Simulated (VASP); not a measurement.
# CaSe (Fm-3m) in VASP: notebook

Runs on CaSe. Level: PBEsol. Tasks: elastic constants.

All numbers are computed with VASP 6.6.1; they aren't measurements. Logs are shortened: lines on timing, memory, paths and dates and some standing lists are left out, and cuts for length are marked.

## 1. The cell of the first run

It takes space group Fm-3m (No. 225, cubic). Conventional cell: a = 5.869 Å, b = 5.869 Å, c = 5.869 Å, α = 90.00°, β = 90.00°, γ = 90.00°. Ca (site symmetry m-3m) has 6 Se at 2.93 Å within 3.9 Å. Se (site symmetry m-3m) has 6 Ca at 2.93 Å within 3.9 Å.

## 2. Elastic constants, PBEsol

The input, INCAR:

```
PREC = Accurate
ENCUT = 600
EDIFF = 1E-8
ISMEAR = 0
SIGMA = 0.01
LREAL = False
LASPH = True
NELM = 100
ALGO = Normal
ISIF = 3
LWAVE = False
LCHARG = False
GGA = PS
NBANDS = 15
IBRION = 6
NFREE = 2
POTIM = 0.015
NSW = 1
```

The input, KPOINTS:

```
regular mesh
0
Gamma
  8 8 8
```

The input, POSCAR:

```
CaSe
1.0
    0.0000000000      2.9344502355      2.9344502355
    2.9344502355      0.0000000000      2.9344502355
    2.9344502355      2.9344502355      0.0000000000
Ca Se
1 1
Direct
    0.0000000000      0.0000000000      0.0000000000
    0.5000000000      0.5000000000      0.5000000000
```

Potentials or basis: VASP PAW PBE potentials, release 64 (Ca_sv, Se).

Run with:

```
$ cat potpaw_PBE.64/Ca_sv/POTCAR potpaw_PBE.64/Se/POTCAR > POTCAR
$ mpirun -np 1 vasp_std > vasp.out
```

OUTCAR:

```text
PREC = Accurate
   ENCUT = 600
   EDIFF = 1E-8
   ISMEAR = 0
   LREAL = False
   LASPH = True
   NELM = 100
   ISIF = 3
   GGA = PS
   IBRION = 6
   NFREE = 2
   POTIM = 0.015
   NSW = 1

 ion  position               nearest neighbor table
   1  0.000  0.000  0.000-   2 2.93   2 2.93   2 2.93   2 2.93   2 2.93   2 2.93
   2  0.500  0.500  0.500-   1 2.93   1 2.93   1 2.93   1 2.93   1 2.93   1 2.93

  LATTYP: Found a face centered cubic cell.
 ALAT       =     5.8689004710

  Lattice vectors:

 A1 = (   0.0000000000,   2.9344502355,   2.9344502355)
 A2 = (   2.9344502355,   0.0000000000,   2.9344502355)
 A3 = (   2.9344502355,   2.9344502355,   0.0000000000)

Analysis of symmetry for initial positions (statically):
=====================================================================
 Subroutine PRICEL returns:
 Original cell was already a primitive cell.

 Routine SETGRP: Setting up the symmetry group for a
 face centered cubic supercell.

 Subroutine GETGRP returns: Found 48 space group operations
 (whereof 48 operations were pure point group operations)
 out of a pool of 48 trial point group operations.

The static configuration has the point symmetry O_h .

Analysis of symmetry for dynamics (positions and initial velocities):
=====================================================================
 Subroutine PRICEL returns:
 Original cell was already a primitive cell.

 Routine SETGRP: Setting up the symmetry group for a
 face centered cubic supercell.

 Subroutine GETGRP returns: Found 48 space group operations
 (whereof 48 operations were pure point group operations)
 out of a pool of 48 trial point group operations.

The dynamic configuration has the point symmetry O_h .

 Subroutine INISYM returns: Found 48 space group operations
 (whereof 48 operations are pure point group operations),
 and found     1 'primitive' translations

----------------------------------------------------------------------------------------

                                     Primitive cell

  volume of cell :      50.5371

  direct lattice vectors                    reciprocal lattice vectors
     0.000000000  2.934450235  2.934450235    -0.170389668  0.170389668  0.170389668
     2.934450235  0.000000000  2.934450235     0.170389668 -0.170389668  0.170389668
     2.934450235  2.934450235  0.000000000     0.170389668  0.170389668 -0.170389668

  length of vectors
     4.149939321  4.149939321  4.149939321     0.295123561  0.295123561  0.295123561

  position of ions in fractional coordinates (direct lattice)
     0.000000000  0.000000000  0.000000000
     0.500000000  0.500000000  0.500000000

  ion indices of the primitive-cell ions
   primitive index   ion index
                 1           1
                 2           2

----------------------------------------------------------------------------------------

 KPOINTS: regular mesh

Automatic generation of k-mesh.
 Grid dimensions read from file:
 generate k-points for:    8    8    8

 Generating k-lattice:

  Cartesian coordinates                     Fractional coordinates (reciprocal lattice)
    -0.021298708  0.021298708  0.021298708     0.125000000  0.000000000  0.000000000
     0.021298708 -0.021298708  0.021298708     0.000000000  0.125000000  0.000000000
[... 115 lines left out ...]
  -------------------------------------------------------------------------------------
  Total        0.0674452      0.0674452      0.0674452      0.0000000      0.0000000      0.0000000
  in kB        2.1382136      2.1382136      2.1382136      0.0000000      0.0000000      0.0000000
  external PRESSURE =       2.1382136 kB  Pullay stress =       0.0000000 kB
[... 89 lines left out ...]
  FREE ENERGIE OF THE ION-ELECTRON SYSTEM (eV)
  ---------------------------------------------------
  free  energy   TOTEN  =       -10.0689218844 eV

  energy  without entropy=      -10.0689218844  energy(sigma->0) =      -10.06892188

[... ionic steps 4 to 14 ...]

--------------------------------------- Ionic step       15  -------------------------------------------

 number of electron      16.0000000 magnetization

------------------------ aborting loop because EDIFF is reached ----------------------------------------
[... 67 lines left out ...]
--------------------------------------- Ionic step       17  -------------------------------------------

 number of electron      16.0000000 magnetization

 Free energy of the ion-electron system (eV)
  ---------------------------------------------------
  ext. energy  EPLUGINS =         0.00000000
  ---------------------------------------------------
  free energy    TOTEN  =       -10.07410626 eV

  energy without entropy =      -10.07410626  energy(sigma->0) =      -10.07410626

 E-fermi :   2.6436     XC(G=0):  -9.4278

 val. band max:        2.5075873228   @ k =   0.0000   0.0000   0.0000
 cond. band min:       4.3745237618   @ k =   0.0000   0.5000   0.5000
 fundamental gap:      1.8669364390
 Fermi energy:         2.6435688786

 k-point     1 :       0.0000    0.0000    0.0000
  band No.  band energies     occupation
      1     -36.9623      2.00000
      2     -18.0420      2.00000
      3     -18.0419      2.00000
      4     -18.0419      2.00000
      5      -9.4008      2.00000
      6       2.5074      2.00000
      7       2.5076      2.00000
      8       2.5076      2.00000
      9       5.8176      0.00000
     10       6.1445      0.00000
     11       6.1450      0.00000
     12       6.1450      0.00000
     13       6.7700      0.00000
     14       6.7711      0.00000
[... 401 lines left out ...]
      2     -18.1503      2.00000
      3     -18.0798      2.00000
      4     -18.0613      2.00000
      5      -8.6657      2.00000
      6      -0.4483      2.00000
      7       0.7982      2.00000
      8       1.2071      2.00000
      9       6.9396      0.00000
     10       7.2425      0.00000
     11       8.2794      0.00000
     12       8.5687      0.00000
     13       8.9273      0.00000
     14       9.7878      0.00000
     15      11.2546      0.00000

 [... further k-points ...]

------------------------ aborting loop because EDIFF is reached ----------------------------------------

  FORCE on cell =-STRESS in cart. coord.  units (eV):
  Direction    XX          YY          ZZ          XY          YZ          ZX
  --------------------------------------------------------------------------------------
  -------------------------------------------------------------------------------------
  Total        0.0721044      0.0669997      0.0669997      0.0000000      0.0000000      0.0000000
  in kB        2.2859247      2.1240925      2.1240925      0.0000000      0.0000000      0.0000000
  external PRESSURE =       2.1780365 kB  Pullay stress =       0.0000000 kB
[... 17 lines left out ...]
  FREE ENERGIE OF THE ION-ELECTRON SYSTEM (eV)
  ---------------------------------------------------
  free  energy   TOTEN  =       -10.0741062601 eV

  energy  without entropy=      -10.0741062601  energy(sigma->0) =      -10.07410626

 INTERNAL STRAIN TENSORS FROM STRAINED CELLS
 ============================================

 INTERNAL STRAIN TENSOR FOR ION    1 for displacements in x,y,z  (eV/Angst):
          X           Y           Z          XY          YZ          ZX
  --------------------------------------------------------------------------------
  x     0.00000     0.00000    -0.00000    -0.00000    -0.00000    -0.00000
  y    -0.00000     0.00000     0.00000     0.00000    -0.00000     0.00000
  z     0.00000    -0.00000     0.00000     0.00000     0.00000    -0.00000

 INTERNAL STRAIN TENSORS FROM DISPLACED ATOMS
 ============================================

 INTERNAL STRAIN TENSOR FOR ION    1 for displacements in x,y,z  (eV/Angst):
          X           Y           Z          XY          YZ          ZX
  --------------------------------------------------------------------------------
  x     0.00000     0.00000     0.00000     0.00000     0.00000     0.00000
  y     0.00000     0.00000     0.00000     0.00000     0.00000     0.00000
  z     0.00000     0.00000     0.00000     0.00000     0.00000     0.00000

 INTERNAL STRAIN TENSOR FOR ION    2 for displacements in x,y,z  (eV/Angst):
          X           Y           Z          XY          YZ          ZX
  --------------------------------------------------------------------------------
  x     0.00000     0.00000     0.00000     0.00000     0.00000     0.00000
  y     0.00000     0.00000     0.00000     0.00000     0.00000     0.00000
  z     0.00000     0.00000     0.00000     0.00000     0.00000     0.00000

 Eigenvectors and eigenvalues of the dynamical matrix
 ----------------------------------------------------

   1 f  =    5.496149 THz    34.533325 2PiTHz  183.331810 cm-1    22.730237 meV
             X         Y         Z           dx          dy          dz
      0.000000  0.000000  0.000000     0.189901    0.791941    0.000000
      2.934450  2.934450  2.934450    -0.135319   -0.564319   -0.000000
[... 21 lines left out ...]
   6 f/i=    0.000495 THz     0.003108 2PiTHz    0.016501 cm-1     0.002046 meV
             X         Y         Z           dx          dy          dz
      0.000000  0.000000  0.000000    -0.009177   -0.252506    0.522421
      2.934450  2.934450  2.934450    -0.012879   -0.354355    0.733143

--------------------------------------------------------------------------------------------------------

 ELASTIC MODULI CONTR FROM IONIC RELAXATION (kBar)
 Direction    XX          YY          ZZ          XY          YZ          ZX
 --------------------------------------------------------------------------------
 XX           0.0000      0.0000      0.0000      0.0000      0.0000      0.0000
 YY           0.0000      0.0000      0.0000      0.0000      0.0000      0.0000
 ZZ           0.0000      0.0000      0.0000      0.0000      0.0000      0.0000
 XY           0.0000      0.0000      0.0000      0.0000      0.0000      0.0000
 YZ           0.0000      0.0000      0.0000      0.0000      0.0000      0.0000
 ZX           0.0000      0.0000      0.0000      0.0000      0.0000      0.0000
 --------------------------------------------------------------------------------

 TOTAL ELASTIC MODULI (kBar)
 Direction    XX          YY          ZZ          XY          YZ          ZX
 --------------------------------------------------------------------------------
 XX        1205.2084    188.9051    188.9051     -0.0000     -0.0000      0.0000
 YY         188.9051   1205.2084    188.9051     -0.0000      0.0000      0.0000
 ZZ         188.9051    188.9051   1205.2084     -0.0000     -0.0000     -0.0000
 XY          -0.0000     -0.0000     -0.0000    272.2575      0.0000      0.0000
 YZ          -0.0000      0.0000     -0.0000      0.0000    272.2575      0.0000
 ZX           0.0000      0.0000     -0.0000      0.0000      0.0000    272.2575
 --------------------------------------------------------------------------------
```

Wall time 8 min (1 thread of Intel Xeon 6975P-C (Granite Rapids), shared host); peak memory 0.37 GiB.

Results:

| Property | Result |
| --- | --- |
| Elastic constants C11, C12, C44 | 121, 19, 27 GPa |
| Voigt bulk modulus | 53 GPa |
| Highest phonon frequency at Γ, LO-TO splitting left out | 183 cm⁻¹ |

Phonon frequencies in cm⁻¹ (negative: imaginary):
```
              q point        frequencies
(0.000, 0.000, 0.000)  0 0 0 183 183 183
```

Elastic tensor in Voigt notation (GPa, in the Cartesian axes of the cell as first typed):
```
121  19  19   0   0   0
 19 121  19   0   0   0
 19  19 121   0   0   0
  0   0   0  27   0   0
  0   0   0   0  27   0
  0   0   0   0   0  27
```

Clamped-ion elastic tensor (GPa):
```
121  19  19   0   0   0
 19 121  19   0   0   0
 19  19 121   0   0   0
  0   0   0  27   0   0
  0   0   0   0  27   0
  0   0   0   0   0  27
```

Pressure term: the cell is under a pressure of 0.21 GPa, the mean of the first three numbers on the first "in kB" line of OUTCAR. By convention, VASP's IBRION = 6 tables give the curvature of the energy in logarithmic strain, while the moduli and stability follow from the slopes of stress against strain. In a stressed cell the two differ by the pressure in the nine constants of the upper-left block (C11, C12, …, C33). So 0.21 GPa was added to those nine, and the others, such as C44, are unchanged. The table in the OUTCAR excerpt is as VASP printed it.

Caveat: the PAW data sets were made with another functional, which shifts forces and pressure a little.

## 3. Elastic constants, PBEsol

The input, INCAR:

```
SYSTEM = CaSe
ALGO = Normal
EDIFF = 1E-8
ENCUT = 600
GGA = PS
IBRION = 6
ISIF = 3
ISMEAR = 0
LASPH = .TRUE.
LCHARG = .FALSE.
LREAL = .FALSE.
LWAVE = .FALSE.
NBANDS = 15
NELM = 80
NFREE = 2
NSW = 1
POTIM = 0.015
PREC = Accurate
SIGMA = 0.01
```

The input, KPOINTS:

```
k-points
0
G
  8 8 8
  0 0 0
```

POSCAR is that of step 2.

Potentials or basis: VASP PAW PBE potentials, release 64 (Ca_sv, Se).

Run with:

```
$ cat potpaw_PBE.64/Ca_sv/POTCAR potpaw_PBE.64/Se/POTCAR > POTCAR
$ mpirun -np 1 vasp_std > vasp.out
```

OUTCAR:

```text
SYSTEM = CaSe
   EDIFF = 1E-8
   ENCUT = 600
   GGA = PS
   IBRION = 6
   ISIF = 3
   ISMEAR = 0
   LASPH = .TRUE.
   LREAL = .FALSE.
   NELM = 80
   NFREE = 2
   NSW = 1
   POTIM = 0.015
   PREC = Accurate

 ion  position               nearest neighbor table
   1  0.000  0.000  0.000-   2 2.93   2 2.93   2 2.93   2 2.93   2 2.93   2 2.93
   2  0.500  0.500  0.500-   1 2.93   1 2.93   1 2.93   1 2.93   1 2.93   1 2.93

  LATTYP: Found a face centered cubic cell.
 ALAT       =     5.8689004710

  Lattice vectors:

 A1 = (   0.0000000000,   2.9344502355,   2.9344502355)
 A2 = (   2.9344502355,   0.0000000000,   2.9344502355)
 A3 = (   2.9344502355,   2.9344502355,   0.0000000000)

Analysis of symmetry for initial positions (statically):
=====================================================================
 Subroutine PRICEL returns:
 Original cell was already a primitive cell.

 Routine SETGRP: Setting up the symmetry group for a
 face centered cubic supercell.

 Subroutine GETGRP returns: Found 48 space group operations
 (whereof 48 operations were pure point group operations)
 out of a pool of 48 trial point group operations.

The static configuration has the point symmetry O_h .
[... 801 lines left out ...]
  -------------------------------------------------------------------------------------
  Total        0.0721044      0.0669997      0.0669997      0.0000000      0.0000000      0.0000000
  in kB        2.2859247      2.1240925      2.1240925      0.0000000      0.0000000      0.0000000
  external PRESSURE =       2.1780365 kB  Pullay stress =       0.0000000 kB
[... 17 lines left out ...]
  FREE ENERGIE OF THE ION-ELECTRON SYSTEM (eV)
  ---------------------------------------------------
  free  energy   TOTEN  =       -10.0741062601 eV

  energy  without entropy=      -10.0741062601  energy(sigma->0) =      -10.07410626

 INTERNAL STRAIN TENSORS FROM STRAINED CELLS
 ============================================

 INTERNAL STRAIN TENSOR FOR ION    1 for displacements in x,y,z  (eV/Angst):
          X           Y           Z          XY          YZ          ZX
  --------------------------------------------------------------------------------
  x     0.00000     0.00000    -0.00000    -0.00000    -0.00000    -0.00000
  y    -0.00000     0.00000     0.00000     0.00000    -0.00000     0.00000
  z     0.00000    -0.00000     0.00000     0.00000     0.00000    -0.00000

 INTERNAL STRAIN TENSORS FROM DISPLACED ATOMS
 ============================================

 INTERNAL STRAIN TENSOR FOR ION    1 for displacements in x,y,z  (eV/Angst):
          X           Y           Z          XY          YZ          ZX
  --------------------------------------------------------------------------------
  x     0.00000     0.00000     0.00000     0.00000     0.00000     0.00000
  y     0.00000     0.00000     0.00000     0.00000     0.00000     0.00000
  z     0.00000     0.00000     0.00000     0.00000     0.00000     0.00000

 INTERNAL STRAIN TENSOR FOR ION    2 for displacements in x,y,z  (eV/Angst):
          X           Y           Z          XY          YZ          ZX
  --------------------------------------------------------------------------------
  x     0.00000     0.00000     0.00000     0.00000     0.00000     0.00000
  y     0.00000     0.00000     0.00000     0.00000     0.00000     0.00000
  z     0.00000     0.00000     0.00000     0.00000     0.00000     0.00000

 Eigenvectors and eigenvalues of the dynamical matrix
 ----------------------------------------------------

   1 f  =    5.496149 THz    34.533325 2PiTHz  183.331810 cm-1    22.730237 meV
             X         Y         Z           dx          dy          dz
      0.000000  0.000000  0.000000     0.189901    0.791941    0.000000
      2.934450  2.934450  2.934450    -0.135319   -0.564319   -0.000000
[... 21 lines left out ...]
   6 f/i=    0.000495 THz     0.003108 2PiTHz    0.016501 cm-1     0.002046 meV
             X         Y         Z           dx          dy          dz
      0.000000  0.000000  0.000000    -0.009177   -0.252506    0.522421
      2.934450  2.934450  2.934450    -0.012879   -0.354355    0.733143

--------------------------------------------------------------------------------------------------------

 ELASTIC MODULI CONTR FROM IONIC RELAXATION (kBar)
 Direction    XX          YY          ZZ          XY          YZ          ZX
 --------------------------------------------------------------------------------
 XX           0.0000      0.0000      0.0000      0.0000      0.0000      0.0000
 YY           0.0000      0.0000      0.0000      0.0000      0.0000      0.0000
 ZZ           0.0000      0.0000      0.0000      0.0000      0.0000      0.0000
 XY           0.0000      0.0000      0.0000      0.0000      0.0000      0.0000
 YZ           0.0000      0.0000      0.0000      0.0000      0.0000      0.0000
 ZX           0.0000      0.0000      0.0000      0.0000      0.0000      0.0000
 --------------------------------------------------------------------------------

 TOTAL ELASTIC MODULI (kBar)
 Direction    XX          YY          ZZ          XY          YZ          ZX
 --------------------------------------------------------------------------------
 XX        1205.2084    188.9051    188.9051     -0.0000     -0.0000      0.0000
 YY         188.9051   1205.2084    188.9051     -0.0000      0.0000      0.0000
 ZZ         188.9051    188.9051   1205.2084     -0.0000     -0.0000     -0.0000
 XY          -0.0000     -0.0000     -0.0000    272.2575      0.0000      0.0000
 YZ          -0.0000      0.0000     -0.0000      0.0000    272.2575      0.0000
 ZX           0.0000      0.0000     -0.0000      0.0000      0.0000    272.2575
 --------------------------------------------------------------------------------
```

OSZICAR:

```text
N       E                     dE             d eps       ncg     rms          rms(c)
DAV:   1     0.118158215865E+03    0.11816E+03   -0.81684E+03   870   0.110E+03
DAV:   2    -0.501664390325E+01   -0.12317E+03   -0.11672E+03  1003   0.261E+02
[... 205 lines left out ...]
DAV:   2    -0.100742246073E+02   -0.15653E-02   -0.18469E-02  2162   0.652E-01    0.632E-02
DAV:   3    -0.100741203355E+02    0.10427E-03   -0.33661E-04  2180   0.105E-01    0.344E-02
DAV:   4    -0.100741052555E+02    0.15080E-04   -0.85790E-05  2204   0.507E-02    0.113E-02
DAV:   5    -0.100741062644E+02   -0.10089E-05   -0.77836E-06  1924   0.191E-02    0.640E-03
DAV:   6    -0.100741062853E+02   -0.20897E-07   -0.28769E-07  2559   0.422E-03    0.362E-03
DAV:   7    -0.100741062589E+02    0.26415E-07   -0.84640E-08  1966   0.229E-03    0.315E-04
DAV:   8    -0.100741062601E+02   -0.12051E-08   -0.16368E-08  1672   0.101E-03
  17 F= -.10074106E+02 E0= -.10074106E+02  d E =-.142162E-84
```

Wall time 7.4 min (1 thread of Intel Xeon 6975P-C (Granite Rapids), shared host); peak memory 0.38 GiB.

Results:

```yaml
Elastic_constants_C11_C12_C44: 121, 19, 27 GPa
Voigt_bulk_modulus: 53 GPa
Highest_phonon_frequency_at_Γ_LO-TO_splitting_left_out: 183 cm⁻¹
```

Phonon frequencies in cm⁻¹ (negative: imaginary):
| q point | frequencies |
| --- | --- |
| (0.000, 0.000, 0.000) | 0 0 0 183 183 183 |

Elastic tensor in Voigt notation (GPa, in the Cartesian axes of the cell as first typed):
```
121  19  19   0   0   0
 19 121  19   0   0   0
 19  19 121   0   0   0
  0   0   0  27   0   0
  0   0   0   0  27   0
  0   0   0   0   0  27
```

Clamped-ion elastic tensor (GPa):
```
121  19  19   0   0   0
 19 121  19   0   0   0
 19  19 121   0   0   0
  0   0   0  27   0   0
  0   0   0   0  27   0
  0   0   0   0   0  27
```

Pressure term: here the cell is under a pressure of 0.21 GPa, so 0.21 GPa was added to the nine constants of the upper-left block (C11, C12, …, C33). The stress quoted in this step is from later in the run. The table in the OUTCAR excerpt is as VASP printed it.

Caveat: the PAW data sets were made with another functional, which shifts forces and pressure a little.
